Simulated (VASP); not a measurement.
# Si16HC16 (a cell with a defect) in VASP: further runs

The runs below take Si16HC16 (a cell with a defect) through single point, relaxation of the atoms, with PBE.

Program: VASP 6.6.1. These are calculated values, not measurements. Logs are shortened: lines on timing, memory, paths and dates and some standing lists are left out, and cuts for length are marked.

**1. The cell of the first run**

The cell holds a defect, 33 atoms: a = 7.586 Å, b = 7.586 Å, c = 7.586 Å, α = 109.47°, β = 109.47°, γ = 109.47°.

**2. Single point, PBE**

File INCAR:

```
  PREC = Accurate
  ENCUT = 520
  EDIFF = 1E-6
  ISMEAR = -1
  SIGMA = 0.01
  LREAL = Auto
  LASPH = True
  NELM = 120
  ALGO = Normal
  ISIF = 2
  LWAVE = False
  LCHARG = False
  GGA = PE
  NBANDS = 86
  NELECT = 128.0
  GGA_COMPAT = False
```

File KPOINTS:

```
regular mesh
0
Gamma
  1 1 1
```

File POSCAR:

```
Si16HC16
1.0
   -4.3797050000      4.3797050000     -4.3797050000
    4.3797050000      4.3797050000      4.3797050000
    4.3797050000     -4.3797050000     -4.3797050000
Si C H
16 16 1
Direct
   -0.0003556727      0.0014837976      0.7494502267
   -0.0000267377      0.2494045222      0.4994989179
    0.0000371812      0.4998374080      0.2488908374
   -0.0005357228      0.7497205244      0.0009184305
    0.2474436808     -0.0022288979      0.4970360162
    0.2467382318      0.2496237119      0.2494721332
    0.2475410441      0.4973301296     -0.0026426121
    0.2513034527      0.7509292947      0.7504442207
    0.4940650635     -0.0162892195      0.2485697023
    0.4945183657      0.2492426983     -0.0160935998
    0.4990704953      0.5010925460      0.7487970905
    0.4991103515      0.7492352089      0.5006499606
    0.7497383906     -0.0008933585     -0.0013879681
    0.7497687876      0.2493941496      0.7474714723
    0.7599790607      0.5154576383      0.5147641333
    0.7497807353      0.7479582000      0.2488963646
    0.0038161743      0.0012199209      0.0008289136
   -0.0005154442      0.2493565642      0.7478360731
   -0.0000898446      0.5009625537      0.5004345164
   -0.0005007402      0.7481886522      0.2488852039
    0.2466201515     -0.0011233400      0.7464372304
    0.2516975845      0.2494783003      0.4975675782
    0.2519214160      0.4978245167      0.2490871946
    0.2464185216      0.7466361369     -0.0017082339
    0.4970103539     -0.0024631228      0.4993169843
    0.5127796059      0.2491786953      0.2484525467
    0.4971777066      0.4998606581     -0.0029138011
    0.5007917413      0.7506798101      0.7501987903
    0.7484870702     -0.0020284121      0.2489020803
    0.7486647008      0.2494019251     -0.0025057358
    0.7489085513      0.5013723664      0.7513296656
    0.7490721949      0.7521109066      0.5009980969
    0.6608423883      0.2512637411      0.2533927419
```

Potentials or basis: VASP PAW PBE potentials, release 64 (Si, C, H).

The run is started by

```bash
> cat potpaw_PBE.64/Si/POTCAR potpaw_PBE.64/C/POTCAR potpaw_PBE.64/H/POTCAR > POTCAR
> mpirun -np 1 vasp_gam > vasp.out
```

OUTCAR:

```text
PREC = Accurate
   ENCUT = 520
   EDIFF = 1E-6
   ISMEAR = -1
   LREAL = Auto
   LASPH = True
   NELM = 120
   ISIF = 2
   GGA = PE
   NELECT = 128.0

 ion  position               nearest neighbor table
   1  1.000  0.001  0.749-  18 1.88  21 1.89  32 1.89  17 1.90  15 3.01  10 3.07   7 3.07  14 3.08
                             2 3.08  13 3.09   6 3.10   5 3.10  12 3.10  16 3.10   8 3.11   4 3.12
   2  1.000  0.249  0.499-  18 1.89  29 1.91  19 1.91  22 1.91   6 3.08   7 3.08   1 3.08  14 3.09
                            11 3.09   5 3.09  13 3.10   3 3.10  16 3.11   8 3.11   9 3.14  15 3.14
   3  0.000  0.500  0.249-  20 1.89  30 1.90  19 1.91  23 1.92   6 3.08   4 3.08   5 3.08  16 3.09
                             7 3.09  12 3.09  13 3.10   2 3.10  14 3.11   8 3.11  10 3.13  15 3.14
   4  0.999  0.750  0.001-  20 1.88  24 1.89  31 1.89  17 1.90  15 3.01   9 3.07   5 3.07  16 3.08
                             3 3.08  13 3.09   6 3.10  14 3.10  11 3.10   7 3.10   8 3.11   1 3.12
   5  0.247  0.998  0.497-  20 1.89  25 1.89  21 1.89  22 1.90  10 3.02   9 3.07   4 3.07  16 3.08
                             3 3.08   2 3.09   6 3.09  12 3.10   1 3.10   8 3.10  14 3.11  11 3.12
   6  0.247  0.250  0.249-  22 1.87  23 1.87  17 1.87  26 2.02   2 3.08   3 3.08  13 3.08  11 3.09
                             5 3.09  12 3.09   7 3.10   4 3.10   1 3.10
   7  0.248  0.497  0.997-  18 1.89  27 1.89  24 1.89  23 1.90   9 3.01  10 3.07   1 3.07  14 3.08
                             2 3.08   3 3.09   6 3.10  11 3.10   4 3.10   8 3.10  16 3.11  12 3.12
   8  0.251  0.751  0.750-  28 1.89  19 1.90  21 1.90  24 1.90  15 3.04  12 3.08  11 3.08  13 3.09
                             9 3.09  10 3.09   5 3.10   7 3.10   2 3.11   3 3.11   1 3.11   4 3.11
   9  0.494  0.984  0.249-  24 1.86  25 1.86  29 1.90  26 1.97  33 1.98   7 3.01  12 3.01  16 3.05
                             4 3.07   5 3.07   8 3.09  14 3.09  13 3.13   2 3.14
  10  0.495  0.249  0.984-  21 1.86  27 1.86  30 1.90  26 1.97  33 2.00   5 3.02  11 3.02  14 3.05
                             1 3.07   7 3.07   8 3.09  16 3.09  13 3.13   3 3.13
  11  0.499  0.501  0.749-  28 1.89  31 1.89  27 1.89  22 1.90  10 3.02  15 3.07  12 3.07   8 3.08
                            13 3.08   2 3.09   6 3.09   7 3.10  16 3.10   4 3.10  14 3.11   5 3.12
  12  0.499  0.749  0.501-  28 1.89  32 1.89  25 1.89  23 1.90   9 3.01  15 3.07  11 3.07   8 3.08
                            13 3.08   3 3.09   6 3.09  14 3.10   5 3.10   1 3.10  16 3.11   7 3.12
  13  0.750  0.999  0.999-  28 1.89  30 1.90  29 1.90  17 1.92   6 3.08  12 3.08  11 3.08   8 3.09
                             1 3.09   4 3.09   3 3.10   2 3.10  14 3.11  16 3.11  10 3.13   9 3.13
  14  0.750  0.249  0.747-  18 1.89  30 1.90  25 1.90  31 1.90  10 3.05   7 3.08   1 3.08   2 3.09
                            15 3.09   9 3.09  12 3.10   4 3.10   3 3.11  13 3.11   5 3.11  11 3.11
  15  0.760  0.515  0.515-  32 1.86  31 1.86  19 1.90  33 1.97  26 1.98   1 3.01   4 3.01   8 3.04
                            12 3.07  11 3.07  16 3.09  14 3.09   3 3.14   2 3.14
  16  0.750  0.748  0.249-  20 1.89  29 1.90  27 1.90  32 1.90   9 3.05   4 3.08   5 3.08   3 3.09
                            15 3.09  10 3.09  11 3.10   1 3.10  13 3.11   2 3.11   7 3.11  12 3.11
  17  0.004  0.001  0.001-   6 1.87   1 1.90   4 1.90  13 1.92
  18  0.999  0.249  0.748-   1 1.88   2 1.89   7 1.89  14 1.89
  19  1.000  0.501  0.500-  15 1.90   8 1.90   3 1.91   2 1.91
  20  0.999  0.748  0.249-   4 1.88   3 1.89   5 1.89  16 1.89
  21  0.247  0.999  0.746-  10 1.86   1 1.89   5 1.89   8 1.90
[... 209 lines left out ...]
  Thomas-Fermi vector in A             =   2.322882
   LORBIT       =      0    0 simple, 1 ext, 2 COOP (PROOUT), +10 PAW based schemes
   GGA     = PE    functional components
   LHFCALC =     F    Hartree Fock is set to
   AEXX    =    0.0000 exact exchange contribution
   IVDW    =     0    specifies the selected vdW correction
   LEPSILON=     F    determine dielectric tensor
   LRPA    =     F    only Hartree local field effects (RPA)
 non-spin polarized calculation
  energy-cutoff  :      520.00
  volume of cell :      336.04
 maximum number of plane-waves:      4475
   NGX = 29   NGY = 29   NGZ = 29

 number of electron     127.9999996 magnetization

 Free energy of the ion-electron system (eV)
  ---------------------------------------------------
  ext. energy  EPLUGINS =         0.00000000
  ---------------------------------------------------
  free energy    TOTEN  =      -247.61715995 eV

  energy without entropy =     -247.61715995  energy(sigma->0) =     -247.61715995

 E-fermi :   8.2984     XC(G=0): -11.2606

 val. band max:        8.0538143982   @ k =   0.0000   0.0000   0.0000
 cond. band min:       9.2545097721   @ k =   0.0000   0.0000   0.0000
 fundamental gap:      1.2006953739
 Fermi energy:         8.2983529980

 k-point     1 :       0.0000    0.0000    0.0000
  band No.  band energies     occupation
      1      -7.4704      2.00000
      2      -5.7270      2.00000
      3      -4.3578      2.00000
      4      -4.3478      2.00000
      5      -4.3117      2.00000
      6      -4.2539      2.00000
[... 68 lines left out ...]
     75      13.4889      0.00000
     76      13.4934      0.00000
 [bands above 76 left out]

------------------------ aborting loop because EDIFF is reached ----------------------------------------

  FORCE on cell =-STRESS in cart. coord.  units (eV):
  Direction    XX          YY          ZZ          XY          YZ          ZX
  --------------------------------------------------------------------------------------
  -------------------------------------------------------------------------------------
  Total       -5.2524121     -5.3302105     -5.4417354      1.8950031      1.8691911     -1.8841773
  in kB      -25.0423344    -25.4132599    -25.9449858      9.0349538      8.9118879     -8.9833388
  external PRESSURE =     -25.4668600 kB  Pullay stress =       0.0000000 kB

 VOLUME and BASIS-vectors are now :
 -----------------------------------------------------------------------------
  energy-cutoff  :      520.00
  volume of cell :      336.04
      direct lattice vectors                 reciprocal lattice vectors
    -4.379705000  4.379705000 -4.379705000     0.000000000  0.114162940 -0.114162940
     4.379705000  4.379705000  4.379705000     0.114162940  0.114162940  0.000000000
     4.379705000 -4.379705000 -4.379705000     0.114162940  0.000000000 -0.114162940

 POSITION                                       TOTAL-FORCE (eV/Angst)
 -----------------------------------------------------------------------------------
     -1.08928      1.10227     -7.65402        -0.002575      0.001603      0.004600
     -1.09961      3.28425     -5.47493         0.003050     -0.001832      0.005912
      3.27905      1.09923      1.09891         0.003339     -0.009153      0.001539
     -1.08978      7.65689     -1.09783        -0.000736     -0.002668      0.000500
      5.46308      3.27680      1.10934         0.000136     -0.000767     -0.004276
      1.10525      1.08130     -1.07998         0.003880     -0.001050      0.005010
[... 25 lines left out ...]
      2.20753      4.38052     -2.18092        -0.001845     -0.002401     -0.001910
     -0.68405      2.88497     -2.90362        -0.022540      0.021598     -0.020709
 -----------------------------------------------------------------------------------
    total drift:                                0.008820      0.017592     -0.044572

  FREE ENERGIE OF THE ION-ELECTRON SYSTEM (eV)
  ---------------------------------------------------
  free  energy   TOTEN  =      -247.6171599465 eV

  energy  without entropy=     -247.6171599465  energy(sigma->0) =     -247.61715995
```

stdout:

```text
POSCAR found type information on POSCAR SiC H
 POSCAR found :  3 types and      33 ions
 scaLAPACK will be used
 LDA part: xc-table for (Slater+PW92), standard interpolation
 POSCAR, INCAR and KPOINTS ok, starting setup
 FFT: planning ... GRIDC
 FFT: planning ... GRID_SOFT
 FFT: planning ... GRID
 WAVECAR not read
 entering main loop
 the old and the new charge density differ
 old charge density:   129.00000 new  128.00000
    0.351E+01
```

It took 1.8 min on 1 thread of Intel Xeon (Emerald Rapids), shared host; peak memory 0.38 GiB.

What came out:

```
Free energy   : -247.6172 eV
Largest force : 0.037 eV/Å
```

Forces in eV/Å, atoms in the order of the input:
```
Si  -0.003  0.002  0.005
Si   0.003 -0.002  0.006
Si   0.003 -0.009  0.002
Si  -0.001 -0.003  0.001
Si   0.000 -0.001 -0.004
Si   0.004 -0.001  0.005
Si   0.001  0.005  0.000
Si  -0.001 -0.001 -0.001
Si   0.003  0.005  0.000
Si   0.005  0.003 -0.006
Si   0.002  0.002 -0.006
Si   0.002  0.004  0.000
Si   0.002 -0.001  0.004
Si   0.003 -0.002  0.000
Si  -0.004 -0.002  0.004
Si   0.002 -0.002 -0.003
C    0.000 -0.012  0.006
C   -0.009  0.012 -0.001
C    0.005 -0.001  0.007
C   -0.014  0.002 -0.008
C    0.005 -0.002 -0.004
C    0.004 -0.007 -0.005
C    0.006  0.000  0.007
C    0.004  0.010  0.000
C    0.002  0.003  0.001
C    0.005 -0.011  0.017
C    0.004 -0.008  0.000
C   -0.004  0.012 -0.009
C   -0.006 -0.012  0.005
C    0.000 -0.003 -0.001
C   -0.001  0.000  0.001
C   -0.002 -0.002 -0.002
H   -0.023  0.022 -0.021
```

Levels at points of the mesh, in eV from the Fermi level:
| k point | band 61 | band 62 | band 63 | band 64 | band 65 | band 66 | band 67 | band 68 |
| --- | --- | --- | --- | --- | --- | --- | --- | --- |
| (0.00, 0.00, 0.00) | -1.32 | -0.32 | -0.25 | -0.24 | 0.96 | 1.16 | 1.16 | 2.81 |

Caveat: the k points lie up to 1.01 Å⁻¹ apart, too coarse for converged energies, forces and pressures; the cell carries a net charge on a neutralising background, which shifts energy and pressure; the cell is charged against a uniform background, so pressure and absolute levels hang on convention.

**3. Relaxation of the atoms, PBE**

File INCAR:

```
PREC = Accurate
ENCUT = 520
EDIFF = 1E-7
ISMEAR = -1
SIGMA = 0.01
LREAL = Auto
LASPH = T
NELM = 120
ALGO = Normal
ISIF = 2
LWAVE = F
LCHARG = F
GGA = PE
IBRION = 2
NSW = 90
EDIFFG = -0.02
NELECT = 128.0
GGA_COMPAT = F
NELMIN = 4
```

File KPOINTS:

```
Automatic mesh
0
Gamma
  1 1 1
```

File POSCAR:

```
Si16HC16
1.0
   -4.3797050000      4.3797050000     -4.3797050000
    4.3797050000      4.3797050000      4.3797050000
    4.3797050000     -4.3797050000     -4.3797050000
Si C H
16 16 1
Direct
    0.0000000000      0.0000000000      0.7500000000
    0.0000000000      0.2500000000      0.5000000000
    0.0000000000      0.5000000000      0.2500000000
    0.0000000000      0.7500000000      0.0000000000
    0.2500000000      0.0000000000      0.5000000000
    0.2500000000      0.2500000000      0.2500000000
    0.2500000000      0.5000000000      0.0000000000
    0.2500000000      0.7500000000      0.7500000000
    0.5000000000      0.0000000000      0.2500000000
    0.5000000000      0.2500000000      0.0000000000
    0.5000000000      0.5000000000      0.7500000000
    0.5000000000      0.7500000000      0.5000000000
    0.7500000000      0.0000000000      0.0000000000
    0.7500000000      0.2500000000      0.7500000000
    0.7500000000      0.5000000000      0.5000000000
    0.7500000000      0.7500000000      0.2500000000
    0.0000000000      0.0000000000      0.0000000000
    0.0000000000      0.2500000000      0.7500000000
    0.0000000000      0.5000000000      0.5000000000
    0.0000000000      0.7500000000      0.2500000000
    0.2500000000      0.0000000000      0.7500000000
    0.2500000000      0.2500000000      0.5000000000
    0.2500000000      0.5000000000      0.2500000000
    0.2500000000      0.7500000000      0.0000000000
    0.5000000000      0.0000000000      0.5000000000
    0.5000000000      0.2500000000      0.2500000000
    0.5000000000      0.5000000000      0.0000000000
    0.5000000000      0.7500000000      0.7500000000
    0.7500000000      0.0000000000      0.2500000000
    0.7500000000      0.2500000000      0.0000000000
    0.7500000000      0.5000000000      0.7500000000
    0.7500000000      0.7500000000      0.5000000000
    0.6458630000      0.2500000000      0.2500000000
```

Potentials or basis: VASP PAW PBE potentials, release 64 (Si, C, H).

The run is started by

```bash
> cat potpaw_PBE.64/Si/POTCAR potpaw_PBE.64/C/POTCAR potpaw_PBE.64/H/POTCAR > POTCAR
> mpirun -np 1 vasp_gam > vasp.out
```

Run time: 11 min. Hardware: 1 thread of Intel Xeon 8481C, shared host; peak memory 0.44 GiB.

It converged, with:

```yaml
Free_energy: -247.6172 eV
Energy_gained_by_relaxing: 19.2 meV/atom
Ionic_steps: 17
Largest_force_after_relaxing: 0.013 eV/Å
```

Forces on the atoms (eV/Å):
```
Si  -0.003  0.003  0.001
Si   0.001 -0.001  0.001
Si   0.001 -0.001  0.001
Si  -0.003 -0.001 -0.003
Si  -0.003 -0.001 -0.003
Si   0.003 -0.003  0.003
Si  -0.003  0.003  0.001
Si   0.003 -0.001  0.001
Si  -0.002 -0.003 -0.002
Si  -0.002  0.002  0.003
Si   0.001  0.003 -0.003
Si   0.001  0.003 -0.003
Si   0.001 -0.001  0.001
Si   0.001 -0.001  0.003
Si   0.003  0.002 -0.002
Si   0.001 -0.003  0.001
C    0.003  0.004 -0.004
C    0.002 -0.002  0.002
C    0.000  0.002 -0.002
C    0.002 -0.002  0.002
C    0.001  0.004  0.003
C   -0.004  0.004  0.003
C   -0.004 -0.003 -0.004
C    0.001 -0.003 -0.004
C   -0.004 -0.003  0.001
C    0.007 -0.007  0.007
C   -0.004 -0.001  0.003
C    0.002 -0.002  0.002
C   -0.002  0.000 -0.002
C   -0.002  0.002  0.000
C    0.003  0.004  0.001
C    0.003 -0.001 -0.004
H   -0.004  0.004 -0.004
```

The path:
```tsv
step	energy change (eV)	largest force (eV/Å)	pressure (GPa)
1	0.0000	3.2420	-2.42
2	-0.2148	2.1137	-2.07
3	-0.5339	0.5128	-2.46
4	-0.6078	0.3914	-2.52
5	-0.6113	0.4227	-2.51
6	-0.6215	0.4262	-2.48
7	-0.6215	0.4166	-2.48
8	-0.6288	0.1881	-2.55
9	-0.6290	0.2433	-2.56
10	-0.6329	0.0702	-2.55
11	-0.6330	0.0811	-2.55
12	-0.6342	0.0370	-2.54
13	-0.6344	0.0375	-2.55
14	-0.6347	0.0452	-2.56
15	-0.6347	0.0331	-2.56
16	-0.6347	0.0352	-2.55
17	-0.6347	0.0128	-2.55
```

Final structure:
```yaml
crystal:
  lattice:
    - [-4.37971, 4.37971, -4.37971]
    - [4.37971, 4.37971, 4.37971]
    - [4.37971, -4.37971, -4.37971]
  atoms:
    - { symbol: Si, position: [0.99930, 0.00188, 0.75025] }
    - { symbol: Si, position: [0.99986, 0.25000, 0.50042] }
    - { symbol: Si, position: [0.99986, 0.50042, 0.25000] }
    - { symbol: Si, position: [0.99930, 0.75025, 0.00188] }
    - { symbol: Si, position: [0.24742, 0.99837, 0.49812] }
    - { symbol: Si, position: [0.24626, 0.25000, 0.25000] }
    - { symbol: Si, position: [0.24742, 0.49812, 0.99837] }
    - { symbol: Si, position: [0.25124, 0.75146, 0.75146] }
    - { symbol: Si, position: [0.49421, 0.98465, 0.25000] }
    - { symbol: Si, position: [0.49421, 0.25000, 0.98465] }
    - { symbol: Si, position: [0.49905, 0.50163, 0.74975] }
    - { symbol: Si, position: [0.49905, 0.74975, 0.50163] }
    - { symbol: Si, position: [0.74944, 0.99958, 0.99958] }
    - { symbol: Si, position: [0.74978, 0.25000, 0.74854] }
    - { symbol: Si, position: [0.75957, 0.51535, 0.51535] }
    - { symbol: Si, position: [0.74978, 0.74854, 0.25000] }
    - { symbol: C, position: [0.00324, 0.00157, 0.00157] }
    - { symbol: C, position: [0.99955, 0.25000, 0.74877] }
    - { symbol: C, position: [0.99986, 0.50150, 0.50150] }
    - { symbol: C, position: [0.99955, 0.74877, 0.25000] }
    - { symbol: C, position: [0.24648, 0.99944, 0.74759] }
    - { symbol: C, position: [0.25168, 0.25000, 0.49843] }
    - { symbol: C, position: [0.25168, 0.49843, 0.25000] }
    - { symbol: C, position: [0.24648, 0.74759, 0.99944] }
    - { symbol: C, position: [0.49703, 0.99814, 0.50056] }
    - { symbol: C, position: [0.51317, 0.25000, 0.25000] }
    - { symbol: C, position: [0.49703, 0.50056, 0.99814] }
    - { symbol: C, position: [0.50078, 0.75123, 0.75123] }
    - { symbol: C, position: [0.74836, 0.99850, 0.25000] }
    - { symbol: C, position: [0.74836, 0.25000, 0.99850] }
    - { symbol: C, position: [0.74889, 0.50186, 0.75241] }
    - { symbol: C, position: [0.74889, 0.75241, 0.50186] }
    - { symbol: H, position: [0.65908, 0.25000, 0.25000] }
```

Levels at points of the mesh, in eV from the Fermi level:
| k point | band 60 | band 61 | band 62 | band 63 | band 64 | band 65 | band 66 | band 67 | band 68 | band 69 |
| --- | --- | --- | --- | --- | --- | --- | --- | --- | --- | --- |
| (0.00, 0.00, 0.00) | -1.42 | -1.38 | -0.38 | -0.31 | -0.31 | 0.90 | 1.10 | 1.10 | 2.74 | 3.98 |

Caveat: the k points lie up to 1.01 Å⁻¹ apart, too coarse for converged energies, forces and pressures; the cell carries a net charge on a neutralising background, which shifts energy and pressure; the cell is charged against a uniform background, so pressure and absolute levels hang on convention.
